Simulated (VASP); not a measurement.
Write the native input for VASP 6.6.1 that does the following.

| Item | Value |
| --- | --- |
| Task | single point |
| Functional | PBE |
| Potentials or basis | VASP PAW PBE potentials, release 64 (Re, P) |
| Cutoff | 520 eV |
| k mesh | 10 × 10 × 8 |
| Occupations | gaussian, width 0.05 eV |
| Spin | no spin polarisation |
| Dipole correction | no |
| Further INCAR settings | ALGO = Normal; EDIFF = 1e-07; NBANDS = 20 |

The structure of ReP lies in POSCAR:

```
ReP
1.0
    3.7127465992      0.0000000000      0.0000000000
   -1.8563732996      3.2153328728      0.0000000000
    0.0000000000      0.0000000000      5.0753880070
Re P
2 2
Direct
    0.0000000000      0.0000000000      0.0000000000
    0.0000000000      0.0000000000      0.5000000000
    0.3333333333      0.6666666667      0.2500000000
    0.6666666667      0.3333333333      0.7500000000
```

The input as run:

INCAR

```
  PREC = Accurate
  ENCUT = 520
  EDIFF = 1E-7
  ISMEAR = 0
  SIGMA = 0.05
  LREAL = False
  LASPH = True
  NELM = 80
  ALGO = Normal
  ISIF = 2
  LWAVE = False
  LCHARG = True
  GGA = PE
  LELF = True
  LVHAR = True
  NBANDS = 20
```

KPOINTS

```
regular mesh
0
Gamma
  10 10 8
```

Potentials or basis: VASP PAW PBE potentials, release 64 (Re, P).

Run with:

```bash
$ cat potpaw_PBE.64/Re/POTCAR potpaw_PBE.64/P/POTCAR > POTCAR
$ mpirun -np 1 vasp_std > vasp.out
```

It gave:

| Property | Result |
| --- | --- |
| Pressure | 4.9 GPa |
| Band gap on the k mesh | zero (bands 12 and 13 overlap by 1.03 eV) |

Caveat: the cell stands under pressure; spin-orbit coupling is left out, which moves the levels of the heavy elements.

Run time: 96 s on 1 thread of AMD EPYC 9755 128-Core Processor, with other jobs on the host, peak memory 0.19 GiB.
